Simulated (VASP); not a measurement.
# Zn2CdTe3 (P6_3mc) in VASP: single point with PBE

Aim: the single point of Zn2CdTe3 with PBE.

Everything below comes from runs of VASP 6.6.1. Logs are shortened: lines on timing, memory, paths and dates and some standing lists are left out, and cuts for length are marked.

## (1) The cell of the first run

The structure is hexagonal, space group P6_3mc (No. 186). The conventional cell has a = 4.457 Å, b = 4.457 Å, c = 22.111 Å, α = 90.00°, β = 90.00°, γ = 120.00°. Within 3.5 Å of Zn (site symmetry 3m) lie 4 Te at 2.69 to 2.71 Å. Zn (site symmetry 3m) has 4 Te at 2.68 to 2.71 Å within 3.5 Å. Within 3.7 Å of Cd (site symmetry 3m) lie 4 Te at 2.81 to 2.85 Å. Within 3.5 Å of Te (site symmetry 3m) lie 4 Zn at 2.69 to 2.71 Å. Within 3.6 Å of Te (site symmetry 3m) lie 3 Zn at 2.71 Å and 1 Cd at 2.85 Å. Within 3.5 Å of Te (site symmetry 3m) lie 1 Zn at 2.68 Å and 3 Cd at 2.81 Å.

## (2) Single point, PBE

INCAR reads:

```
SYSTEM = Zn2CdTe3
  PREC = Accurate
  ENCUT = 520
  EDIFF = 1E-7
  ISMEAR = 0
  SIGMA = 0.02
  LREAL = .False.
  LASPH = .True.
  NELM = 80
  ALGO = Normal
  ISIF = 2
  LWAVE = .False.
  LCHARG = .False.
  GGA = PE
  NBANDS = 66
```

KPOINTS reads:

```
Automatic mesh
0
Gamma
  6 6 2
  0 0 0
```

POSCAR reads:

```
Zn2CdTe3
1.0
    4.4572323068      0.0000000000      0.0000000000
   -2.2286161534      3.8600764083      0.0000000000
    0.0000000000      0.0000000000     22.1114395460
Zn Cd Te
4 2 6
Direct
    0.3333333333      0.6666666667      0.0031386835
    0.3333333333      0.6666666667      0.6632754501
    0.6666666667      0.3333333333      0.1632754501
    0.6666666667      0.3333333333      0.5031386835
    0.3333333333      0.6666666667      0.3353995831
    0.6666666667      0.3333333333      0.8353995831
    0.3333333333      0.6666666667      0.1246058109
    0.3333333333      0.6666666667      0.4642732878
    0.3333333333      0.6666666667      0.7843071947
    0.6666666667      0.3333333333      0.2843071947
    0.6666666667      0.3333333333      0.6246058109
    0.6666666667      0.3333333333      0.9642732878
```

Potentials or basis: VASP PAW PBE potentials, release 64 (Zn, Cd, Te).

Command:

```sh
$ cat potpaw_PBE.64/Zn/POTCAR potpaw_PBE.64/Cd/POTCAR potpaw_PBE.64/Te/POTCAR > POTCAR
$ mpirun -np 1 vasp_std > vasp.out
```

OUTCAR:

```text
SYSTEM = Zn2CdTe3
   PREC = Accurate
   ENCUT = 520
   EDIFF = 1E-7
   ISMEAR = 0
   LREAL = .False.
   LASPH = .True.
   NELM = 80
   ISIF = 2
   GGA = PE

 ion  position               nearest neighbor table
   1  0.333  0.667  0.003-   7 2.69  12 2.71  12 2.71  12 2.71
   2  0.333  0.667  0.663-   9 2.68  11 2.71  11 2.71  11 2.71
   3  0.667  0.333  0.163-  10 2.68   7 2.71   7 2.71   7 2.71
   4  0.667  0.333  0.503-  11 2.69   8 2.71   8 2.71   8 2.71
   5  0.333  0.667  0.335-  10 2.81  10 2.81  10 2.81   8 2.85
   6  0.667  0.333  0.835-   9 2.81   9 2.81   9 2.81  12 2.85
   7  0.333  0.667  0.125-   1 2.69   3 2.71   3 2.71   3 2.71
   8  0.333  0.667  0.464-   4 2.71   4 2.71   4 2.71   5 2.85
   9  0.333  0.667  0.784-   2 2.68   6 2.81   6 2.81   6 2.81
  10  0.667  0.333  0.284-   3 2.68   5 2.81   5 2.81   5 2.81
  11  0.667  0.333  0.625-   4 2.69   2 2.71   2 2.71   2 2.71
  12  0.667  0.333  0.964-   1 2.71   1 2.71   1 2.71   6 2.85

  LATTYP: Found a hexagonal cell.
 ALAT       =     4.4572323068
 C/A-ratio  =     4.9608003407

  Lattice vectors:

 A1 = (   4.4572323068,   0.0000000000,   0.0000000000)
 A2 = (  -2.2286161534,   3.8600764083,   0.0000000000)
 A3 = (   0.0000000000,   0.0000000000,  22.1114395460)

Analysis of symmetry for initial positions (statically):
=====================================================================
 Subroutine PRICEL returns:
 Original cell was already a primitive cell.

 Routine SETGRP: Setting up the symmetry group for a
 hexagonal supercell.

 Subroutine GETGRP returns: Found 12 space group operations
 (whereof  6 operations were pure point group operations)
 out of a pool of 24 trial point group operations.

The static configuration has the point symmetry C_3v.
 The point group associated with its full space group is C_6v.

Analysis of symmetry for dynamics (positions and initial velocities):
=====================================================================
 Subroutine PRICEL returns:
 Original cell was already a primitive cell.

 Routine SETGRP: Setting up the symmetry group for a
 hexagonal supercell.

 Subroutine GETGRP returns: Found 12 space group operations
 (whereof  6 operations were pure point group operations)
 out of a pool of 24 trial point group operations.

The dynamic configuration has the point symmetry C_3v.
 The point group associated with its full space group is C_6v.

 Subroutine INISYM returns: Found 12 space group operations
 (whereof  6 operations are pure point group operations),
 and found     1 'primitive' translations

[... 118 lines left out ...]
   ISMEAR =     0;   SIGMA  =   0.02  broadening in eV -4-tet -1-fermi 0-gaus
   EFERMI_NEDOS =   21; number of points for ismear=-14 and -15
   IALGO  =     38    algorithm
   IMIX   =      4    mixing-type and parameters
     AMIX     =   0.40;   BMIX     =  1.00
     AMIX_MAG =   1.60;   BMIX_MAG =  1.00
  volume/ion in A,a.u.               =      31.70       213.94
  Fermi-wavevector in a.u.,A,eV,Ry     =   1.075945  2.033241 15.750885  1.157657
  Thomas-Fermi vector in A             =   2.211816
   LORBIT       =      0    0 simple, 1 ext, 2 COOP (PROOUT), +10 PAW based schemes
   GGA     = PE    functional components
   LHFCALC =     F    Hartree Fock is set to
   AEXX    =    0.0000 exact exchange contribution
   IVDW    =     0    specifies the selected vdW correction
   LEPSILON=     F    determine dielectric tensor
   LRPA    =     F    only Hartree local field effects (RPA)
 non-spin polarized calculation
 Gauss-broadening in eV      SIGMA  =   0.02
  energy-cutoff  :      520.00
  volume of cell :      380.43
 maximum number of plane-waves:     10280
 NGX is ok and might be reduce to    36
   NGX = 17   NGY = 17   NGZ = 83

 number of electron     107.9999945 magnetization

 Free energy of the ion-electron system (eV)
  ---------------------------------------------------
  ext. energy  EPLUGINS =         0.00000000
  ---------------------------------------------------
  free energy    TOTEN  =       -30.09205533 eV

  energy without entropy =      -30.09205533  energy(sigma->0) =      -30.09205533

 E-fermi :   2.6633     XC(G=0):  -8.6104

 val. band max:        2.5755883630   @ k =   0.0000   0.0000   0.0000
 cond. band min:       3.3029197210   @ k =   0.0000   0.0000   0.0000
 fundamental gap:      0.7273313579
 Fermi energy:         2.6633078940

 k-point     1 :       0.0000    0.0000    0.0000
  band No.  band energies     occupation
      1      -8.8584      2.00000
      2      -8.7932      2.00000
      3      -8.5876      2.00000
      4      -8.4259      2.00000
      5      -8.2627      2.00000
      6      -8.1657      2.00000
[... 955 lines left out ...]
     65       8.0783      0.00000
     66       8.0783      0.00000

------------------------ aborting loop because EDIFF is reached ----------------------------------------

  FORCE on cell =-STRESS in cart. coord.  units (eV):
  Direction    XX          YY          ZZ          XY          YZ          ZX
  --------------------------------------------------------------------------------------
  -------------------------------------------------------------------------------------
  Total        0.2104597      0.2104597      0.2244765      0.0000000      0.0000000      0.0000000
  in kB        0.8863422      0.8863422      0.9453732      0.0000000      0.0000000      0.0000000
  external PRESSURE =       0.9060192 kB  Pullay stress =       0.0000000 kB

 VOLUME and BASIS-vectors are now :
 -----------------------------------------------------------------------------
  energy-cutoff  :      520.00
  volume of cell :      380.43
      direct lattice vectors                 reciprocal lattice vectors
     4.457232307  0.000000000  0.000000000     0.224354472  0.129531115  0.000000000
    -2.228616153  3.860076408  0.000000000     0.000000000  0.259062229  0.000000000
     0.000000000  0.000000000 22.111439546     0.000000000  0.000000000  0.045225459

 POSITION                                       TOTAL-FORCE (eV/Angst)
 -----------------------------------------------------------------------------------
     -0.00000      2.57338      0.06940         0.000000      0.000000     -0.001663
     -0.00000      2.57338     14.66598        -0.000000      0.000000     -0.001988
      2.22862      1.28669      3.61026         0.000000     -0.000000     -0.001988
      2.22862      1.28669     11.12512        -0.000000     -0.000000     -0.001663
     -0.00000      2.57338      7.41617         0.000000     -0.000000      0.002225
      2.22862      1.28669     18.47189        -0.000000      0.000000      0.002225
     -0.00000      2.57338      2.75521        -0.000000      0.000000      0.001420
     -0.00000      2.57338     10.26575        -0.000000      0.000000      0.006737
     -0.00000      2.57338     17.34216         0.000000     -0.000000     -0.006730
      2.22862      1.28669      6.28644        -0.000000      0.000000     -0.006730
      2.22862      1.28669     13.81093         0.000000     -0.000000      0.001420
      2.22862      1.28669     21.32147        -0.000000      0.000000      0.006737
 -----------------------------------------------------------------------------------
    total drift:                               -0.000000     -0.000000      0.003288

  FREE ENERGIE OF THE ION-ELECTRON SYSTEM (eV)
  ---------------------------------------------------
  free  energy   TOTEN  =       -30.0920553297 eV

  energy  without entropy=      -30.0920553297  energy(sigma->0) =      -30.09205533
```

OSZICAR:

```text
N       E                     dE             d eps       ncg     rms          rms(c)
DAV:   1     0.802452752131E+03    0.80245E+03   -0.46151E+04  1848   0.161E+03
DAV:   2     0.626467480309E+02   -0.73981E+03   -0.71152E+03  1848   0.380E+02
DAV:   3    -0.272186474461E+02   -0.89865E+02   -0.87499E+02  2102   0.132E+02
[... 10 lines left out ...]
DAV:  14    -0.300920533358E+02   -0.67270E-05   -0.11328E-05  2140   0.378E-02    0.112E-02
DAV:  15    -0.300920547143E+02   -0.13785E-05   -0.34584E-06  1974   0.127E-02    0.296E-03
DAV:  16    -0.300920550158E+02   -0.30154E-06   -0.17835E-06  1942   0.972E-03    0.102E-03
DAV:  17    -0.300920552081E+02   -0.19229E-06   -0.12753E-07  1382   0.278E-03    0.756E-04
DAV:  18    -0.300920554044E+02   -0.19627E-06   -0.15229E-07  1406   0.286E-03    0.296E-04
DAV:  19    -0.300920553297E+02    0.74690E-07   -0.25280E-08  1082   0.139E-03
   1 F= -.30092055E+02 E0= -.30092055E+02  d E =-.138582E-11
```

stdout:

```text
POSCAR found type information on POSCAR ZnCdTe
 POSCAR found :  3 types and      12 ions
 scaLAPACK will be used
 LDA part: xc-table for (Slater+PW92), standard interpolation
 POSCAR, INCAR and KPOINTS ok, starting setup
 FFT: planning ... GRIDC
 FFT: planning ... GRID_SOFT
 FFT: planning ... GRID
 WAVECAR not read
 entering main loop
```

Run time: 16 min. Hardware: 1 thread of AMD EPYC 9755, shared host; peak memory 0.63 GiB.

What came out:

```
Free energy            : -30.0921 eV
Pressure               : 0.1 GPa
Largest force          : 0.007 eV/Å
Band gap on the k mesh : 0.73 eV
```

Forces on the atoms (eV/Å):
```
Zn   0.000  0.000 -0.002
Zn   0.000  0.000 -0.002
Zn   0.000  0.000 -0.002
Zn   0.000  0.000 -0.002
Cd   0.000  0.000  0.002
Cd   0.000  0.000  0.002
Te   0.000  0.000  0.001
Te   0.000  0.000  0.007
Te   0.000  0.000 -0.007
Te   0.000  0.000 -0.007
Te   0.000  0.000  0.001
Te   0.000  0.000  0.007
```

Caveat: semilocal functionals underestimate gaps, and a narrow one can read as zero; spin-orbit coupling is left out, which moves the levels of the heavy elements.
